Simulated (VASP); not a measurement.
# Si62C (a cell with a defect) in VASP: single point with PBEsol

Aim: the single point of Si62C (a cell with a defect) with PBEsol.

Program: VASP 6.6.1. These are calculated values, not measurements. Logs are shortened: lines on timing, memory, paths and dates and some standing lists are left out, and cuts for length are marked.

## Step 1: The cell of the first run

The cell holds a defect, 63 atoms: a = 10.860 Å, b = 10.860 Å, c = 10.860 Å, α = 90.00°, β = 90.00°, γ = 90.00°.

## Step 2: Single point, PBEsol, collinear spin, zero start

File INCAR:

```
  PREC = Accurate
  ENCUT = 520
  EDIFF = 1E-6
  ISMEAR = -1
  SIGMA = 0.05
  LREAL = Auto
  LASPH = T
  NELM = 150
  ALGO = Normal
  ISIF = 2
  LWAVE = F
  LCHARG = F
  ISPIN = 2
  MAGMOM = 0 0 0 0 0 0 0 0 0 0 0 0 0 0 0 0 0 0 0 0 0 0 0 0 0 0 0 0 0 0 0 0 0 0 0 0 0 0 0 0 0 0 0 0 0 0 0 0 0 0 0 0 0 0 0 0 0 0 0 0 0 0 0
  LORBIT = 11
  GGA = PS
  NBANDS = 167
  NELECT = 253.0
```

File KPOINTS:

```
Automatic mesh
0
Gamma
  1 1 1
```

File POSCAR:

```
Si62C
1.0
   10.8600000000      0.0000000000      0.0000000000
    0.0000000000     10.8600000000      0.0000000000
    0.0000000000      0.0000000000     10.8600000000
Si C
62 1
Direct
    0.4967523941     -0.0019236648     -0.0008790055
    0.6294247698      0.1200971455      0.1215286372
    0.7736277164      0.2259278085     -0.0071035912
    0.8761374770      0.3658858195      0.1237975138
    0.7442007366     -0.0023797422      0.2602894107
    0.8743476980      0.1258494475      0.3757302947
    0.0907651934      0.0738887661      0.0757805709
    0.2358504604      0.2370726519      0.0013194291
    0.3666199816      0.3683601289      0.1271325967
    0.5058590239      0.4889744015      0.0041554328
    0.6276899632      0.6259277164      0.1260633517
    0.7590392265      0.7614039595      0.0083863720
    0.8853202578      0.8922232044      0.1344344383
    0.2340237569     -0.0068946593      0.2319514733
    0.3703550645      0.1156755985      0.3613598527
    0.5003625230      0.2455825046      0.2449914365
    0.6214378453      0.3738674033      0.3729368324
    0.7506842541      0.4956848066      0.2487831492
    0.8762903315      0.6219258748      0.3747881215
    0.4842702578     -0.0042209024      0.5094896869
    0.6218907919      0.1252787293      0.6226064457
    0.7486571823      0.2536664825      0.4994724678
    0.8668565378      0.3869906998      0.6249204420
    0.7526591160      0.0001491713      0.7476892265
    0.9165948435      0.0995072744      0.8571842541
    0.0000264273      0.4982911602      0.0025073665
    0.1250069061      0.6245818600      0.1250855433
    0.2390473297      0.7409691529     -0.0167773481
    0.3653128913      0.8670171271      0.1140204420
    0.0050512891      0.2312137201      0.2354440147
    0.1215011050      0.3697385820      0.3700886740
    0.2480274401      0.5006034991      0.2534862799
    0.3736378453      0.6266112339      0.3797243094
    0.4966405157      0.7493401473      0.2494917127
    0.6184673112      0.8712569982      0.3864298343
    0.0008565378      0.0016835175      0.5017454880
    0.1259011050      0.1373317680      0.6157478821
    0.2574663904      0.2504797422      0.4884245856
    0.3756536832      0.3759353591      0.6217506446
    0.5028789134      0.5024799263      0.5015620626
    0.6239624309      0.6304233886      0.6298380295
    0.7576928177      0.7482711786      0.5070337937
    0.8884303867      0.8741095764      0.6383113260
    0.2077344383      0.0181953039      0.7758932781
    0.3716408840      0.1277077348      0.8752842541
    0.5024027624      0.2527951197      0.7501452118
    0.6400370166      0.3659130755      0.8796315838
    0.7539614180      0.5140377532      0.7597348987
    0.8902961326      0.6434442910      0.8822922652
   -0.0006714549      0.7503443831      0.2508409761
    0.1242947514      0.8729250460      0.3771383057
    0.0028151934      0.5053305709      0.5056563536
    0.1192832413      0.6399538674      0.6441890424
    0.2481891344      0.7516067219      0.5095146409
    0.3507079190      0.8824826888      0.6494825967
   -0.0015825046      0.2596906077      0.7380935543
    0.1234595764      0.3736792818      0.8737552486
    0.2499788214      0.4996811234      0.7495806630
    0.3801380295      0.6151187845      0.8778003683
    0.4949195212      0.7538858195      0.7553406998
    0.6275797422      0.8763135359      0.8773553407
    0.0334922652      0.7995909761      0.8014105893
    0.0621603131     -0.0056328729     -0.1189928177
```

Potentials or basis: VASP PAW PBE potentials, release 64 (Si, C).

Command:

```console
$ cat potpaw_PBE.64/Si/POTCAR potpaw_PBE.64/C/POTCAR > POTCAR
$ mpirun -np 1 vasp_gam > vasp.out
```

OUTCAR:

```text
PREC = Accurate
   ENCUT = 520
   EDIFF = 1E-6
   ISMEAR = -1
   LREAL = Auto
   LASPH = T
   NELM = 150
   ISIF = 2
   ISPIN = 2
   LORBIT = 11
   GGA = PS
   NELECT = 253.0

 ion  position               nearest neighbor table
   1  0.497  0.998  0.999-  61 2.35   2 2.37  29 2.37  45 2.37
   2  0.629  0.120  0.122-   5 2.37   1 2.37  16 2.37   3 2.39
   3  0.774  0.226  0.993-   4 2.36   2 2.39  47 2.43  25 2.54
   4  0.876  0.366  0.124-  30 2.36   3 2.36  26 2.37  18 2.38
   5  0.744  0.998  0.260-   6 2.35  13 2.35   2 2.37  35 2.37
   6  0.874  0.126  0.376-   5 2.35  36 2.36  22 2.37  30 2.38
   7  0.091  0.074  0.076-  63 2.31  14 2.46   8 2.51  30 2.61  13 3.05  25 3.05
   8  0.236  0.237  0.001-  45 2.34  57 2.37   9 2.43   7 2.51
   9  0.367  0.368  0.127-  16 2.35  32 2.37  10 2.41   8 2.43
  10  0.506  0.489  0.004-  59 2.37  11 2.39  47 2.40   9 2.41
  11  0.628  0.626  0.126-  18 2.36  34 2.37  10 2.39  12 2.42
  12  0.759  0.761  0.008-  49 2.36  61 2.37  13 2.40  11 2.42
  13  0.885  0.892  0.134-  50 2.35   5 2.35  12 2.40   7 3.05
[... 9 lines left out ...]
  23  0.867  0.387  0.625-  56 2.34  52 2.35  48 2.36  22 2.37
  24  0.753  0.000  0.748-  43 2.34  61 2.37  21 2.39  25 2.40
  25  0.917  0.100  0.857-  63 1.97  56 2.34  24 2.40   3 2.54   7 3.05
  26  0.000  0.498  0.003-  27 2.34  57 2.36  49 2.37   4 2.37
  27  0.125  0.625  0.125-  26 2.34  28 2.35  32 2.35  50 2.37
  28  0.239  0.741  0.983-  27 2.35  59 2.35  29 2.40  62 3.05
  29  0.365  0.867  0.114-  14 2.36   1 2.37  28 2.40  34 2.41
  30  0.005  0.231  0.235-   4 2.36   6 2.38  31 2.45   7 2.61
  31  0.122  0.370  0.370-  38 2.35  32 2.35  52 2.45  30 2.45
[... 10 lines left out ...]
  42  0.758  0.748  0.507-  41 2.35  19 2.37  35 2.41  43 2.43
  43  0.888  0.874  0.638-  24 2.34  36 2.37  42 2.43  62 2.50
  44  0.208  0.018  0.776-  63 1.97  37 2.34  45 2.40  55 2.54  62 3.05
  45  0.372  0.128  0.875-   8 2.34   1 2.37  46 2.39  44 2.40
  46  0.502  0.253  0.750-  21 2.35  39 2.37  45 2.39  47 2.39
  47  0.640  0.366  0.880-  46 2.39  10 2.40  48 2.41   3 2.43
  48  0.754  0.514  0.760-  23 2.36  41 2.36  47 2.41  49 2.44
  49  0.890  0.643  0.882-  12 2.36  26 2.37  48 2.44  62 2.46
  50  0.999  0.750  0.251-  51 2.34  13 2.35  19 2.35  27 2.37
[... 9 lines left out ...]
  60  0.495  0.754  0.755-  59 2.37  61 2.37  41 2.37  55 2.39
  61  0.628  0.876  0.877-   1 2.35  60 2.37  12 2.37  24 2.37
  62  0.033  0.800  0.801-  63 2.31  49 2.46  43 2.50  53 2.61  28 3.05  44 3.05
  63  0.062  0.994  0.881-  44 1.97  25 1.97   7 2.31  62 2.31

  LATTYP: Found a simple cubic cell.
 ALAT       =    10.8600000000

  Lattice vectors:

 A1 = (  10.8600000000,   0.0000000000,   0.0000000000)
 A2 = (   0.0000000000,  10.8600000000,   0.0000000000)
 A3 = (   0.0000000000,   0.0000000000,  10.8600000000)

Analysis of symmetry for initial positions (statically):
=====================================================================
 Subroutine PRICEL returns:
 Original cell was already a primitive cell.

 Routine SETGRP: Setting up the symmetry group for a
 simple cubic supercell.

 Subroutine GETGRP returns: Found  1 space group operations
 (whereof  1 operations were pure point group operations)
 out of a pool of 48 trial point group operations.

The static configuration has the point symmetry C_1 .

Analysis of symmetry for dynamics (positions and initial velocities):
=====================================================================
 Subroutine PRICEL returns:
 Original cell was already a primitive cell.

 Routine SETGRP: Setting up the symmetry group for a
 simple cubic supercell.

 Subroutine GETGRP returns: Found  1 space group operations
 (whereof  1 operations were pure point group operations)
 out of a pool of 48 trial point group operations.

The dynamic configuration has the point symmetry C_1 .

Analysis of structural, dynamic, and magnetic symmetry:
=====================================================================
 Subroutine PRICEL returns:
 Original cell was already a primitive cell.

 Routine SETGRP: Setting up the symmetry group for a
 simple cubic supercell.
[... 201 lines left out ...]
   ENCUT  =  520.0 eV  38.22 Ry    6.18 a.u.  20.19 20.19 20.19*2*pi/ulx,y,z
   NELM   =    150;   NELMIN=  2; NELMDL= -5     # of ELM steps
   EDIFF  = 0.1E-05   stopping-criterion for ELM
   LREAL  =      T    real-space projection
   EDIFFG = 0.1E-04   stopping-criterion for IOM
   NSW    =      0    number of steps for IOM
   IBRION =     -1    ionic relax: 0-MD 1-quasi-New 2-CG
   NFREE  =      0    steps in history (QN), initial steepest desc. (CG)
   ISIF   =      2    stress and relaxation
   ISYM   =      2    0-nonsym 1-usesym 2-fastsym
   POTIM  = 0.5000    time-step for ionic-motion
   TEBEG  =    0.0;   TEEND  =   0.0 temperature during run
   PSTRESS=    0.0 pullay stress
   NELECT =     253.0000    total number of electrons
   NUPDOWN=      -1.0000    fix difference up-down
   EMIN   =  10.00;   EMAX   =-10.00  energy-range for DOS
   EFERMI =   0.00;   METHOD = LEGACY
   ISMEAR =    -1;   SIGMA  =   0.05  broadening in eV -4-tet -1-fermi 0-gaus
   EFERMI_NEDOS =   21; number of points for ismear=-14 and -15
   IALGO  =     38    algorithm
   IMIX   =      4    mixing-type and parameters
     AMIX     =   0.40;   BMIX     =  1.00
     AMIX_MAG =   1.60;   BMIX_MAG =  1.00
  volume/ion in A,a.u.               =      20.33       137.20
  Fermi-wavevector in a.u.,A,eV,Ry     =   0.953422  1.801706 12.367880  0.909014
  Thomas-Fermi vector in A             =   2.082076
   LORBIT       =     11    0 simple, 1 ext, 2 COOP (PROOUT), +10 PAW based schemes
   GGA     = PS    functional components
   LHFCALC =     F    Hartree Fock is set to
   AEXX    =    0.0000 exact exchange contribution
   IVDW    =     0    specifies the selected vdW correction
   LEPSILON=     F    determine dielectric tensor
   LRPA    =     F    only Hartree local field effects (RPA)
 spin polarized calculation
  energy-cutoff  :      520.00
  volume of cell :     1280.82
 maximum number of plane-waves:     17229
 NGX is ok and might be reduce to    84

 number of electron     252.9999997 magnetization      -0.0000018

 number of electron     252.9999997 magnetization       0.0000002

 Free energy of the ion-electron system (eV)
  ---------------------------------------------------
  ext. energy  EPLUGINS =         0.00000000
  ---------------------------------------------------
  free energy    TOTEN  =      -346.83902321 eV

  energy without entropy =     -346.75284020  energy(sigma->0) =     -346.79593171

 E-fermi :   5.7492     XC(G=0):  -9.5006

 val. band max:        5.7468724010   @ k =   0.0000   0.0000   0.0000
 cond. band min:       5.9801068415   @ k =   0.0000   0.0000   0.0000
 fundamental gap:      0.2332344405
 Fermi energy:         5.7492464640

 spin component 1

 k-point     1 :       0.0000    0.0000    0.0000
  band No.  band energies     occupation
      1      -6.6028      1.00000
      2      -6.0299      1.00000
      3      -5.1991      1.00000
      4      -5.1925      1.00000
      5      -5.1744      1.00000
      6      -5.1657      1.00000
[... 130 lines left out ...]
    137       6.6775      0.00000
    138       6.7602      0.00000
 Fermi energy:         5.7492464640

 spin component 2

 k-point     1 :       0.0000    0.0000    0.0000
  band No.  band energies     occupation
      1      -6.6028      1.00000
      2      -6.0299      1.00000
      3      -5.1991      1.00000
      4      -5.1925      1.00000
      5      -5.1744      1.00000
      6      -5.1657      1.00000
[... 130 lines left out ...]
    137       6.6775      0.00000
    138       6.7602      0.00000
 [bands above 138 left out]

------------------------ aborting loop because EDIFF is reached ----------------------------------------

  FORCE on cell =-STRESS in cart. coord.  units (eV):
  Direction    XX          YY          ZZ          XY          YZ          ZX
  --------------------------------------------------------------------------------------
  -------------------------------------------------------------------------------------
  Total      -14.6571722     -9.2882372     -9.2914162     -4.0210097     -9.3066821     -3.9988085
  in kB      -18.3345940    -11.6186161    -11.6225927     -5.0298638    -11.6416888     -5.0020924
  external PRESSURE =     -13.8586009 kB  Pullay stress =       0.0000000 kB

 VOLUME and BASIS-vectors are now :
 -----------------------------------------------------------------------------
  energy-cutoff  :      520.00
  volume of cell :     1280.82
      direct lattice vectors                 reciprocal lattice vectors
    10.860000000  0.000000000  0.000000000     0.092081031  0.000000000  0.000000000
     0.000000000 10.860000000  0.000000000     0.000000000  0.092081031  0.000000000
     0.000000000  0.000000000 10.860000000     0.000000000  0.000000000  0.092081031

 POSITION                                       TOTAL-FORCE (eV/Angst)
 -----------------------------------------------------------------------------------
      5.39473     10.83911     10.85045        -0.003632     -0.001599      0.000476
      6.83555      1.30426      1.31980        -0.001595      0.000634      0.002004
      8.40160      2.45358     10.78285         0.000394     -0.005510     -0.001946
      9.51485      3.97352      1.34444        -0.001513      0.003515      0.000610
      8.08202     10.83416      2.82674        -0.004888     -0.000681      0.001532
      9.49542      1.36672      4.08043        -0.001037      0.001514      0.003018
[... 55 lines left out ...]
      0.36373      8.68356      8.70332         0.008007      0.002016      0.005083
      0.67506     10.79883      9.56774         0.000994     -0.010541      0.012482
 -----------------------------------------------------------------------------------
    total drift:                               -0.005463      0.008317     -0.010609

  FREE ENERGIE OF THE ION-ELECTRON SYSTEM (eV)
  ---------------------------------------------------
  free  energy   TOTEN  =      -346.8390232139 eV

  energy  without entropy=     -346.7528402037  energy(sigma->0) =     -346.79593171

 total charge

# of ion       s       p       d       tot
------------------------------------------
    1        0.741   0.947   0.000   1.688
    2        0.743   0.936   0.000   1.679
    3        0.757   0.881   0.000   1.637
    4        0.743   0.942   0.000   1.686
    5        0.744   0.948   0.000   1.692
    6        0.744   0.945   0.000   1.689
[... 55 lines left out ...]
   62        0.754   0.751   0.000   1.506
   63        0.877   1.371   0.000   2.248
--------------------------------------------------
tot         47.205  58.456   0.000 105.661

 magnetization (x)

# of ion       s       p       d       tot
------------------------------------------
    1        0.000   0.000   0.000   0.000
    2        0.000   0.000   0.000   0.000
    3        0.000   0.000   0.000   0.000
    4        0.000   0.000   0.000   0.000
    5       -0.000   0.000   0.000   0.000
    6        0.000   0.000   0.000   0.000
[... 55 lines left out ...]
   62        0.000   0.000   0.000   0.000
   63       -0.000  -0.000   0.000  -0.000
--------------------------------------------------
tot          0.000   0.000   0.000   0.000
```

Wall time 11 min (1 thread of Intel Xeon Platinum 8488C (Sapphire Rapids), shared host); peak memory 1.5 GiB.

Results:

```yaml
Free_energy: -346.8390 eV
Largest_force: 0.016 eV/Å
Net_moment: 0.00 μB per cell
Valence_electrons_inside_the_program's_atomic_spheres: Si 1.69, 1.68, 1.64, 1.51, 1.66, 1.67, 1.65, 1.70, 1.61, 1.63, 1.71 (each value once); C 2.25
```

Forces on the atoms (eV/Å):
```
Si  -0.004 -0.002  0.000
Si  -0.002  0.001  0.002
Si   0.000 -0.006 -0.002
Si  -0.002  0.004  0.001
Si  -0.005 -0.001  0.002
Si  -0.001  0.002  0.003
Si  -0.010 -0.001 -0.002
Si  -0.003  0.002  0.006
Si  -0.004  0.000 -0.004
Si   0.000  0.000 -0.001
Si   0.000  0.003 -0.002
Si  -0.003  0.001 -0.002
Si   0.007  0.007 -0.005
Si   0.000  0.003  0.003
Si  -0.001 -0.004 -0.002
Si   0.003  0.002  0.000
Si   0.000  0.000  0.001
Si   0.002 -0.003 -0.001
Si   0.001  0.001 -0.003
Si  -0.003 -0.003  0.000
Si   0.004 -0.002  0.000
Si  -0.001  0.003  0.001
Si  -0.002  0.000  0.000
Si  -0.004  0.002  0.000
Si  -0.011  0.008  0.005
Si   0.000 -0.002  0.002
Si   0.000  0.004  0.003
Si  -0.007  0.005 -0.009
Si   0.001 -0.003 -0.002
Si   0.005 -0.004  0.001
Si  -0.003  0.001  0.001
Si  -0.002  0.003  0.004
Si  -0.001  0.000  0.001
Si  -0.003  0.001 -0.003
Si   0.002  0.001  0.001
Si   0.001 -0.001 -0.001
Si   0.003  0.002 -0.005
Si  -0.002  0.001  0.002
Si   0.000 -0.001  0.001
Si   0.005  0.003  0.001
Si  -0.001  0.000 -0.001
Si   0.001  0.001 -0.001
Si   0.005 -0.006 -0.001
Si   0.012 -0.005 -0.005
Si   0.008 -0.002 -0.003
Si   0.000  0.004  0.003
Si   0.000 -0.003  0.000
Si   0.002  0.003  0.003
Si  -0.001 -0.003 -0.003
Si   0.000 -0.003  0.000
Si   0.001 -0.001  0.002
Si   0.004 -0.001  0.000
Si  -0.006 -0.002  0.004
Si   0.001  0.000 -0.007
Si  -0.001  0.006  0.005
Si   0.000  0.004 -0.001
Si  -0.002 -0.001  0.000
Si  -0.001 -0.002 -0.005
Si   0.004 -0.004  0.000
Si   0.001 -0.001 -0.001
Si   0.000 -0.001 -0.001
Si   0.008  0.002  0.005
C    0.001 -0.011  0.012
```

Caveat: the k points lie up to 0.58 Å⁻¹ apart; the cell carries a net charge on a neutralising background, which shifts energy and pressure; the cell is charged against a uniform background, so pressure and absolute levels hang on convention; no moment was typed at the start, so none could form; the PAW data sets were made with another functional, which shifts forces and pressure a little.
